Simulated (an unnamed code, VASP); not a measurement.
# Si4O: VASP beside the unnamed code

```
CELL_PARAMETERS angstrom
3.83334 0.00000 0.00000
0.00000 3.83334 0.00000
0.00000 0.00000 21.20348
ATOMIC_POSITIONS crystal
Si 0.00000 0.50000 0.18865
Si 0.00000 0.00000 0.25257
Si 0.50000 0.00000 0.31919
Si 0.50000 0.50000 0.38218
O 0.50000 0.75000 0.51423
```

Alike in both runs: task single point; functional PBE; dispersion D3(BJ); k mesh 7 × 7 × 1; occupations gaussian, width 0.05 eV; collinear spin.

|  | VASP | unnamed code |
| --- | --- | --- |
| version | VASP 6.6.1 | unnamed code |
| potentials or method | VASP PAW PBE potentials, release 64 (Si, O) | scalar-relativistic, plane waves, PAW |
| plane-wave cutoff (eV) | 520 | 420 |
| valence electrons in the cell | 22 | 22 |

|  | VASP | unnamed code | unnamed code less VASP |
| --- | --- | --- | --- |
| gap on the k mesh at the Fermi level (eV) | none | none | - |
| rms of the force components (eV/Å) | 0.336 | 0.328 | -0.0082 |
| net moment per atom (μB) | 0.38 | 0.34 | -0.035 |
| size of the moment on the site where the two differ most (μB) | 1.40 | 1.70 | +0.303 |

Site moments also hang on the region over which each program counts them. Atom by atom the forces differ by 0.018 eV/Å (rms over components). A gap of «none» marks a metal or a gap that the smearing closes. The unnamed code's warnings: xc potential rough in thin density.

How long it took:

|  | VASP | unnamed code |
| --- | --- | --- |
| wall time | not given | 108 s |
| run on | 1 core | 1 thread |
| processor | virtual AMD Turin | Arm Neoverse N1 |
| launch command | `mpirun -np 1 vasp_std > vasp.out` | `dft run input.yaml --threads 1 --pin off --max-ram 3072MiB --backend cpu --events-out ev --progress --plain --runs-dir out` |

Each run was timed once on a shared host, so it is rough. A time includes anything else that the run computed. The unnamed code was a development build.
